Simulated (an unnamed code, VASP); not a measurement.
BN: VASP beside the unnamed code

```xyz
24
Lattice="4.2022 0.0000 0.0000 0.0000 4.4018 0.0000 0.0000 0.0000 20.3534" Properties=species:S:1:pos:R:3 pbc="T T T"
B    -0.1031    2.7759    7.2017
B     1.9980    1.6258    7.2017
B     0.0017    0.7250    8.2147
B     2.1028    3.6768    8.2147
B    -0.0057    2.9315    9.5538
B     2.0954    1.4703    9.5538
B    -0.0057    0.7306   10.7996
B     2.0954    3.6711   10.7996
B     0.0017    2.9258   12.1387
B     2.1028    1.4759   12.1387
B    -0.1031    0.5751   13.1517
B     1.9980    3.8267   13.1517
N     2.6996    2.8854    7.0318
N     0.5984    1.5163    7.0318
N     2.6361    0.7200    8.2305
N     0.5350    3.6818    8.2305
N     2.6254    2.9379    9.5478
N     0.5243    1.4638    9.5478
N     2.6254    0.7370   10.8056
N     0.5243    3.6647   10.8056
N     2.6361    2.9208   12.1229
N     0.5350    1.4809   12.1229
N     2.6996    0.6845   13.3216
N     0.5984    3.7172   13.3216
```

Alike in both runs: functional PBE; dispersion D3(BJ); k mesh 6 × 6 × 1; occupations gaussian, width 0.03 eV; no spin polarisation.

The unnamed code relaxed the structure, and its values are those at the end. VASP's run is a single point on that final structure, the one shown.

|  | VASP | unnamed code |
| --- | --- | --- |
| version | VASP 6.6.1 | unnamed code |
| potentials or method | VASP PAW PBE potentials, release 64 (B, N) | scalar-relativistic, plane waves, PAW |
| plane-wave cutoff (eV) | 520 | 420 |
| valence electrons in the cell | 96 | 96 |

The unnamed code gave:

| Quantity | Value |
| --- | --- |
| gap on the k mesh at the Fermi level (eV) | 3.99 |
| least direct gap on the mesh (eV) | 4.26 |
| rms of the force components (eV/Å) | 0.002 |

Task: Which values does VASP return?

Result: gap on the k mesh at the Fermi level (eV): 3.98; least direct gap on the mesh (eV): 4.26; rms of the force components (eV/Å): 0.010.

Cost of the runs:

- unnamed code: 20 s of wall time on 4 threads of an Intel Xeon 6975P-C (Granite Rapids), started by `dft run input.yaml --threads 4 --pin off --max-ram 12288MiB --backend cpu --events-out ev --progress --plain --runs-dir out`.

Each time is that of a single run on a host shared with other jobs, which can slow it. The unnamed code's time covers its whole relaxation, of 3 steps. The unnamed code was a development build.
